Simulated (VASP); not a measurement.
# TmZnS3 (Pm-3m) in VASP: further runs

The runs below take TmZnS3 through single point, relaxation of cell and atoms, with PBE.

Everything below comes from runs of VASP 6.6.1. Logs are shortened: lines on timing, memory, paths and dates and some standing lists are left out, and cuts for length are marked.

### Step 1. The cell of the first run

Symmetry: Pm-3m, No. 221, cubic system. Conventional cell: a = 4.643 Å, b = 4.643 Å, c = 4.643 Å, α = 90.00°, β = 90.00°, γ = 90.00°. Within 4.3 Å of Tm (site symmetry m-3m) lie 12 S at 3.28 Å and 8 Zn at 4.02 Å. Within 3.1 Å of Zn (site symmetry m-3m) lie 6 S at 2.32 Å. Within 3.1 Å of S (site symmetry 4/mmm) lie 2 Zn at 2.32 Å.

The cell was built from a structure type or drawn by symmetry, and may not be a known phase.

### Step 2. Single point, PBE

INCAR

```
SYSTEM = TmZnS3
PREC     = Accurate       ! precision mode
ENCUT    = 600            ! plane-wave cutoff, eV
EDIFF    = 1E-6           ! SCF threshold, eV
ISMEAR   = 0              ! smearing method
SIGMA    = 0.1            ! smearing width, eV
LREAL    = .FALSE.        ! projectors in reciprocal space
LASPH    = .TRUE.         ! aspherical terms in the spheres
NELM     = 200            ! most SCF steps
ALGO     = Normal         ! electronic algorithm
ISIF     = 2              ! what is computed and relaxed
LWAVE    = .FALSE.        ! write WAVECAR
LCHARG   = .FALSE.        ! write CHGCAR
GGA      = PE             ! functional
NBANDS   = 34             ! bands
GGA_COMPAT= .FALSE.      
LMAXMIX  = 6              ! l up to which the mixer works
```

KPOINTS

```
regular mesh
0
G
  4 4 4
  0 0 0
```

POSCAR

```
TmZnS3
1.0
    4.6433296285      0.0000000000      0.0000000000
    0.0000000000      4.6433296285      0.0000000000
    0.0000000000      0.0000000000      4.6433296285
Tm Zn S
1 1 3
Direct
    0.0000000000      0.0000000000      0.0000000000
    0.5000000000      0.5000000000      0.5000000000
    0.0000000000      0.5000000000      0.5000000000
    0.5000000000      0.5000000000      0.0000000000
    0.5000000000      0.0000000000      0.5000000000
```

Potentials or basis: VASP PAW PBE potentials, release 64 (Tm, Zn, S).

On the command line:

```bash
> cat potpaw_PBE.64/Tm/POTCAR potpaw_PBE.64/Zn/POTCAR potpaw_PBE.64/S/POTCAR > POTCAR
> mpirun -np 1 vasp_std > vasp.out
```

OUTCAR:

```text
SYSTEM = TmZnS3
   PREC = Accurate
   ENCUT = 600
   EDIFF = 1E-6
   ISMEAR = 0
   LREAL = .FALSE.
   LASPH = .TRUE.
   NELM = 200
   ISIF = 2
   GGA = PE

 ion  position               nearest neighbor table
   1  0.000  0.000  0.000-   3 3.28   4 3.28   5 3.28   3 3.28   5 3.28   3 3.28   4 3.28   3 3.28
                             4 3.28   5 3.28   5 3.28   4 3.28
   2  0.500  0.500  0.500-   3 2.32   4 2.32   5 2.32   4 2.32   5 2.32   3 2.32
   3  0.000  0.500  0.500-   2 2.32   2 2.32   1 3.28   1 3.28   1 3.28   1 3.28
   4  0.500  0.500  0.000-   2 2.32   2 2.32   1 3.28   1 3.28   1 3.28   1 3.28
   5  0.500  0.000  0.500-   2 2.32   2 2.32   1 3.28   1 3.28   1 3.28   1 3.28

  LATTYP: Found a simple cubic cell.
 ALAT       =     4.6433296285

  Lattice vectors:

 A1 = (   4.6433296285,   0.0000000000,   0.0000000000)
 A2 = (   0.0000000000,   4.6433296285,   0.0000000000)
 A3 = (   0.0000000000,   0.0000000000,   4.6433296285)

Analysis of symmetry for initial positions (statically):
=====================================================================
 Subroutine PRICEL returns:
 Original cell was already a primitive cell.

 Routine SETGRP: Setting up the symmetry group for a
 simple cubic supercell.

 Subroutine GETGRP returns: Found 48 space group operations
 (whereof 48 operations were pure point group operations)
 out of a pool of 48 trial point group operations.

The static configuration has the point symmetry O_h .

Analysis of symmetry for dynamics (positions and initial velocities):
=====================================================================
 Subroutine PRICEL returns:
 Original cell was already a primitive cell.

 Routine SETGRP: Setting up the symmetry group for a
 simple cubic supercell.

 Subroutine GETGRP returns: Found 48 space group operations
 (whereof 48 operations were pure point group operations)
 out of a pool of 48 trial point group operations.

The dynamic configuration has the point symmetry O_h .

 Subroutine INISYM returns: Found 48 space group operations
 (whereof 48 operations are pure point group operations),
 and found     1 'primitive' translations

----------------------------------------------------------------------------------------

                                     Primitive cell

  volume of cell :     100.1126

  direct lattice vectors                    reciprocal lattice vectors
     4.643329629  0.000000000  0.000000000     0.215362699  0.000000000  0.000000000
     0.000000000  4.643329629  0.000000000     0.000000000  0.215362699  0.000000000
     0.000000000  0.000000000  4.643329629     0.000000000  0.000000000  0.215362699

  length of vectors
     4.643329629  4.643329629  4.643329629     0.215362699  0.215362699  0.215362699

  position of ions in fractional coordinates (direct lattice)
     0.000000000  0.000000000  0.000000000
     0.500000000  0.500000000  0.500000000
     0.000000000  0.500000000  0.500000000
     0.500000000  0.500000000  0.000000000
     0.500000000  0.000000000  0.500000000

  ion indices of the primitive-cell ions
   primitive index   ion index
                 1           1
                 2           2
                 3           3
                 4           4
                 5           5

----------------------------------------------------------------------------------------

 KPOINTS: regular mesh

Automatic generation of k-mesh.
 Grid dimensions read from file:
 generate k-points for:    4    4    4

 Generating k-lattice:

  Cartesian coordinates                     Fractional coordinates (reciprocal lattice)
     0.053840675  0.000000000  0.000000000     0.250000000  0.000000000  0.000000000
     0.000000000  0.053840675  0.000000000     0.000000000  0.250000000  0.000000000
     0.000000000  0.000000000  0.053840675     0.000000000  0.000000000  0.250000000

  Length of vectors
     0.053840675  0.053840675  0.053840675

  Shift w.r.t. Gamma in fractional coordinates (k-lattice)
     0.000000000  0.000000000  0.000000000

 Subroutine IBZKPT returns following result:
 ===========================================

 Found     10 irreducible k-points:

 Following reciprocal coordinates:
            Coordinates               Weight
  0.000000  0.000000  0.000000      1.000000
  0.250000  0.000000  0.000000      6.000000
  0.500000  0.000000  0.000000      3.000000
  0.250000  0.250000  0.000000     12.000000
  0.500000  0.250000  0.000000     12.000000
  0.500000  0.500000  0.000000      3.000000
  0.250000  0.250000  0.250000      8.000000
  0.500000  0.250000  0.250000     12.000000
  0.500000  0.500000  0.250000      6.000000
  0.500000  0.500000  0.500000      1.000000
   k-points           NKPTS =     10   k-points in BZ     NKDIM =     10   number of bands    NBANDS=     34
   number of dos      NEDOS =    301   number of ions     NIONS =      5
   total plane-waves  NPLWV =  64000
   dimension x,y,z NGX =    40 NGY =   40 NGZ =   40
   dimension x,y,z NGXF=    80 NGYF=   80 NGZF=   80
   ions per type =               1   1   3
   NGX,Y,Z   is equivalent  to a cutoff of  14.32, 14.32, 14.32 a.u.
   NGXF,Y,Z  is equivalent  to a cutoff of  28.64, 28.64, 28.64 a.u.
 SYSTEM =  TmZnS3
   PREC   = accura    normal or accurate (medium, high low for compatibility)
   ISTART =      0    job   : 0-new  1-cont  2-samecut
   ICHARG =      2    charge: 1-file 2-atom 10-const
   ISPIN  =      1    spin polarized calculation?
   LNONCOLLINEAR =      F non collinear calculations
   LSORBIT =      F    spin-orbit coupling
   LASPH  =      T    aspherical Exc in radial PAW
   ENCUT  =  600.0 eV  44.10 Ry    6.64 a.u.   9.27  9.27  9.27*2*pi/ulx,y,z
   NELM   =    200;   NELMIN=  2; NELMDL= -5     # of ELM steps
   EDIFF  = 0.1E-05   stopping-criterion for ELM
   LREAL  =      F    real-space projection
   EDIFFG = 0.1E-04   stopping-criterion for IOM
   NSW    =      0    number of steps for IOM
   IBRION =     -1    ionic relax: 0-MD 1-quasi-New 2-CG
   NFREE  =      0    steps in history (QN), initial steepest desc. (CG)
   ISIF   =      2    stress and relaxation
   ISYM   =      2    0-nonsym 1-usesym 2-fastsym
   POTIM  = 0.5000    time-step for ionic-motion
   TEBEG  =    0.0;   TEEND  =   0.0 temperature during run
   PSTRESS=    0.0 pullay stress
   NELECT =      53.0000    total number of electrons
   NUPDOWN=      -1.0000    fix difference up-down
   EMIN   =  10.00;   EMAX   =-10.00  energy-range for DOS
   EFERMI =   0.00;   METHOD = LEGACY
   ISMEAR =     0;   SIGMA  =   0.10  broadening in eV -4-tet -1-fermi 0-gaus
   EFERMI_NEDOS =   21; number of points for ismear=-14 and -15
   IALGO  =     38    algorithm
   IMIX   =      4    mixing-type and parameters
     AMIX     =   0.40;   BMIX     =  1.00
     AMIX_MAG =   1.60;   BMIX_MAG =  1.00
  volume/ion in A,a.u.               =      20.02       135.12
  Fermi-wavevector in a.u.,A,eV,Ry     =   1.324354  2.502665 23.863426  1.753912
  Thomas-Fermi vector in A             =   2.453894
   LORBIT       =      0    0 simple, 1 ext, 2 COOP (PROOUT), +10 PAW based schemes
   GGA     = PE    functional components
   LHFCALC =     F    Hartree Fock is set to
   AEXX    =    0.0000 exact exchange contribution
   IVDW    =     0    specifies the selected vdW correction
   LEPSILON=     F    determine dielectric tensor
   LRPA    =     F    only Hartree local field effects (RPA)
 non-spin polarized calculation
 Gauss-broadening in eV      SIGMA  =   0.10
  energy-cutoff  :      600.00
  volume of cell :      100.11
 maximum number of plane-waves:      3407
 NGX is ok and might be reduce to    40
   NGX = 19   NGY = 19   NGZ = 19

 number of electron      53.0000020 magnetization

 Free energy of the ion-electron system (eV)
  ---------------------------------------------------
  ext. energy  EPLUGINS =         0.00000000
  ---------------------------------------------------
  free energy    TOTEN  =       -19.92065051 eV

  energy without entropy =      -19.81010404  energy(sigma->0) =      -19.86537728

 E-fermi :   3.6750     XC(G=0): -10.3161

 val. band max:        3.6433429903   @ k =   0.5000   0.2500   0.0000
 cond. band min:       3.6826961721   @ k =   0.5000   0.5000   0.2500
 fundamental gap:      0.0393531819
 Fermi energy:         3.6749783423

 k-point     1 :       0.0000    0.0000    0.0000
  band No.  band energies     occupation
      1     -46.1980      2.00000
      2     -19.4824      2.00000
      3     -19.4824      2.00000
      4     -19.4824      2.00000
      5     -10.1812      2.00000
      6      -7.8585      2.00000
[... 26 lines left out ...]
     33       7.1856      0.00000
     34       7.2608      0.00000

 k-point     2 :       0.2500    0.0000    0.0000
  band No.  band energies     occupation
      1     -46.1979      2.00000
      2     -19.4939      2.00000
      3     -19.4813      2.00000
      4     -19.4813      2.00000
      5      -9.9094      2.00000
      6      -8.1043      2.00000
[... 26 lines left out ...]
     33       8.2296      0.00000
     34       8.2296      0.00000

 k-point     3 :       0.5000    0.0000    0.0000
  band No.  band energies     occupation
      1     -46.1978      2.00000
      2     -19.5053      2.00000
      3     -19.4803      2.00000
      4     -19.4803      2.00000
      5      -9.4783      2.00000
      6      -8.5314      2.00000
[... 26 lines left out ...]
     33       9.6543      0.00000
     34       9.7612      0.00000

 k-point     4 :       0.2500    0.2500    0.0000
  band No.  band energies     occupation
      1     -46.1978      2.00000
      2     -19.4928      2.00000
      3     -19.4915      2.00000
      4     -19.4803      2.00000
      5      -9.6515      2.00000
      6      -8.1286      2.00000
[... 26 lines left out ...]
     33       8.5557      0.00000
     34       9.1477      0.00000

 k-point     5 :       0.5000    0.2500    0.0000
  band No.  band energies     occupation
      1     -46.1977      2.00000
      2     -19.5030      2.00000
      3     -19.4905      2.00000
      4     -19.4792      2.00000
      5      -9.2369      2.00000
      6      -8.4537      2.00000
[... 26 lines left out ...]
     33       9.4276      0.00000
     34       9.7887      0.00000

 k-point     6 :       0.5000    0.5000    0.0000
  band No.  band energies     occupation
      1     -46.1976      2.00000
      2     -19.5007      2.00000
      3     -19.5007      2.00000
      4     -19.4782      2.00000
      5      -8.8056      2.00000
      6      -8.3725      2.00000
[... 26 lines left out ...]
     33       9.8335      0.00000
     34       9.9352      0.00000

 k-point     7 :       0.2500    0.2500    0.2500
  band No.  band energies     occupation
      1     -46.1977      2.00000
      2     -19.4918      2.00000
      3     -19.4900      2.00000
      4     -19.4900      2.00000
      5      -9.4065      2.00000
      6      -8.1099      2.00000
[... 26 lines left out ...]
     33       9.4550      0.00000
     34       9.4550      0.00000

 k-point     8 :       0.5000    0.2500    0.2500
  band No.  band energies     occupation
      1     -46.1976      2.00000
      2     -19.5008      2.00000
      3     -19.4895      2.00000
      4     -19.4884      2.00000
      5      -9.0082      2.00000
      6      -8.4083      2.00000
[... 26 lines left out ...]
     33       9.0259      0.00000
     34       9.5694      0.00000

 k-point     9 :       0.5000    0.5000    0.2500
  band No.  band energies     occupation
      1     -46.1975      2.00000
      2     -19.4987      2.00000
      3     -19.4987      2.00000
      4     -19.4874      2.00000
      5      -8.5995      2.00000
      6      -8.3616      2.00000
[... 26 lines left out ...]
     33       8.7648      0.00000
     34       9.1114      0.00000

 k-point    10 :       0.5000    0.5000    0.5000
  band No.  band energies     occupation
      1     -46.1974      2.00000
      2     -19.4966      2.00000
      3     -19.4966      2.00000
      4     -19.4966      2.00000
      5      -8.3506      2.00000
      6      -8.3506      2.00000
[... 26 lines left out ...]
     33       8.7279      0.00000
     34       8.7279      0.00000

------------------------ aborting loop because EDIFF is reached ----------------------------------------

  FORCE on cell =-STRESS in cart. coord.  units (eV):
  Direction    XX          YY          ZZ          XY          YZ          ZX
  --------------------------------------------------------------------------------------
  -------------------------------------------------------------------------------------
  Total        2.7068439      2.7068439      2.7068439      0.0000000      0.0000000     -0.0000000
  in kB       43.3196804     43.3196804     43.3196804      0.0000000      0.0000000     -0.0000000
  external PRESSURE =      43.3196804 kB  Pullay stress =       0.0000000 kB

 VOLUME and BASIS-vectors are now :
 -----------------------------------------------------------------------------
  energy-cutoff  :      600.00
  volume of cell :      100.11
      direct lattice vectors                 reciprocal lattice vectors
     4.643329629  0.000000000  0.000000000     0.215362699  0.000000000  0.000000000
     0.000000000  4.643329629  0.000000000     0.000000000  0.215362699  0.000000000
     0.000000000  0.000000000  4.643329629     0.000000000  0.000000000  0.215362699

 POSITION                                       TOTAL-FORCE (eV/Angst)
 -----------------------------------------------------------------------------------
      0.00000      0.00000      0.00000         0.000000      0.000000      0.000000
      2.32166      2.32166      2.32166         0.000000      0.000000      0.000000
      0.00000      2.32166      2.32166         0.000000      0.000000      0.000000
      2.32166      2.32166      0.00000         0.000000      0.000000      0.000000
      2.32166      0.00000      2.32166         0.000000      0.000000      0.000000
 -----------------------------------------------------------------------------------
    total drift:                               -0.000000      0.000000     -0.000000

  FREE ENERGIE OF THE ION-ELECTRON SYSTEM (eV)
  ---------------------------------------------------
  free  energy   TOTEN  =       -19.9206505098 eV

  energy  without entropy=      -19.8101040430  energy(sigma->0) =      -19.86537728
```

Run time: 2.2 min. Hardware: 1 thread of AMD EPYC 9R45 (Zen 5), shared host; peak memory 0.24 GiB.

What came out:

* Free energy: -19.9207 eV
* Pressure: 4.3 GPa
* Band gap on the k mesh: zero (an odd number of electrons rules out a gap without spin polarisation)

Caveat: the cell stands under pressure; spin-orbit coupling is left out, which moves the levels of the heavy elements; the run has no spin polarisation; semilocal functionals describe open f shells poorly, which spoils levels, moments and volumes. Spin polarisation is off, so any magnetic state and its effect on volume and gap are missing.

[end of part 1 of 2]
